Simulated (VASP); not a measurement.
Input of a VASP 6.6.1 run:

The input INCAR:

```
  PREC = Accurate
  ENCUT = 520
  EDIFF = 1E-6
  ISMEAR = 0
  SIGMA = 0.005
  LREAL = F
  LASPH = T
  NELM = 120
  ALGO = Normal
  ISIF = 2
  LWAVE = F
  LCHARG = F
  GGA = PS
  NBANDS = 17
  GGA_COMPAT = F
  NELMDL = -8
```

Contents of KPOINTS:

```
Automatic mesh
0
Gamma
  1 1 1
```

POSCAR

```
H2CO2
1.0
   12.6897444414      0.0000000000      0.0000000000
    0.0000000000     13.1897444414      0.0000000000
    0.0000000000      0.0000000000     13.6897444414
O C H
2 1 2
Direct
    0.5355372600      0.4988879000      0.4356316500
    0.4986836000      0.4094148200      0.5707088200
    0.4954191900      0.4883150500      0.5271778200
    0.5247817700      0.5684804400      0.4138650300
    0.4600623300      0.5592739300      0.5565533000
```

Potentials or basis: VASP PAW PBE potentials, release 64 (O, C, H).

Run with:

```sh
$ cat potpaw_PBE.64/O/POTCAR potpaw_PBE.64/C/POTCAR potpaw_PBE.64/H/POTCAR > POTCAR
$ mpirun -np 1 vasp_gam > vasp.out
```

(1) What does it give for the largest force?

(2) Predict the gap between the frontier levels.

## Answers

(1) 0.356 eV/Å.

(2) 5.24 eV.

Caveat: the PAW data sets were made with another functional, which shifts forces and pressure a little.

Time and hardware: the PBEsol single point behind this (5 atoms in its input) took 3.5 min of wall time on one MPI rank of Intel Xeon Platinum 8375C (Ice Lake). The host was shared with other jobs, which can slow a run.
